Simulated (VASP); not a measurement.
Write the native input for VASP 6.6.1 that does the following.

```
Task                            : G0W0 quasiparticle levels
Functional                      : PBE
Potentials or basis             : VASP PAW PBE potentials, release 64 (Pb_d_GW, S_GW)
Cutoff                          : 500 eV
k mesh                          : 4 × 4 × 4
Occupations                     : gaussian, width 0.01 eV
Spin                            : no spin polarisation
Dipole correction               : no
GW scheme                       : G0W0
GW iterations                   : 1
Cutoff of the response function : 150
Frequency points                : 96
Empty bands                     : 70
Further INCAR settings          : ALGO = EVGW0; EDIFF = 1e-08; NBANDS = 81
```

PbS:

```
Pb S
1.0
     0.00000    2.98723    2.98723
     2.98723    0.00000    2.98723
     2.98723    2.98723    0.00000
Pb S
1 1
Direct
  0.00000 0.00000 0.00000
  0.50000 0.50000 0.50000
```

The input as run:

POSCAR

```
PbS
1.0
    0.0000000000      2.9872326911      2.9872326911
    2.9872326911      0.0000000000      2.9872326911
    2.9872326911      2.9872326911      0.0000000000
Pb S
1 1
Direct
    0.0000000000      0.0000000000      0.0000000000
    0.5000000000      0.5000000000      0.5000000000
```

INCAR.step1

```
  ALGO = Normal
  EDIFF = 1E-8
  ENCUT = 500
  GGA = PE
  ISMEAR = 0
  LASPH = T
  LCHARG = F
  LREAL = F
  LWAVE = T
  NELM = 100
  PREC = Accurate
  SIGMA = 0.01
```

INCAR.step2

```
  ALGO = Exact
  EDIFF = 1E-8
  ENCUT = 500
  GGA = PE
  ISMEAR = 0
  ISTART = 1
  LASPH = T
  LCHARG = F
  LOPTICS = T
  LREAL = F
  LWAVE = T
  NBANDS = 81
  NELM = 1
  PREC = Accurate
  SIGMA = 0.01
```

INCAR.step3

```
  ALGO = EVGW0
  EDIFF = 1E-8
  ENCUT = 500
  ENCUTGW = 150.0
  GGA = PE
  ISMEAR = 0
  ISTART = 1
  LASPH = T
  LCHARG = F
  LREAL = F
  LWAVE = F
  NBANDS = 81
  NBANDSGW = 19
  NELMGW = 1
  NOMEGA = 96
  OMEGAMAX = 20
  PREC = Accurate
  PRECFOCK = Fast
  SIGMA = 0.01
```

KPOINTS

```
k-points
0
Gamma
  4 4 4
```

Potentials or basis: VASP PAW PBE potentials, release 64 (Pb_d_GW, S_GW).

Command:

```sh
$ cat potpaw_PBE.64/Pb_d_GW/POTCAR potpaw_PBE.64/S_GW/POTCAR > POTCAR
$ cp INCAR.step1 INCAR
$ mpirun -np 1 vasp_std > vasp.out
$ cp INCAR.step2 INCAR
$ mpirun -np 1 vasp_std > vasp.out
$ cp INCAR.step3 INCAR
$ mpirun -np 1 vasp_std > vasp.out
```

It gave:

```json
{
  "Quasiparticle gap": "0.68 eV",
  "Least direct quasiparticle gap": "0.68 eV",
  "Band gap of the starting levels on the mesh": "0.44 eV",
  "Least direct gap of the starting levels on the mesh": "0.44 eV"
}
```

Caveat: the k points lie up to 0.46 Å⁻¹ apart; bands, screening cutoff and mesh are small and nothing is extrapolated, so the quasiparticle values aren't converged; spin-orbit coupling is left out, which moves the levels of the heavy elements.

Run time: 2.5 min on 1 thread of Intel(R) Xeon(R) 6975P-C (Granite Rapids), with other jobs on the host, peak memory 0.55 GiB.
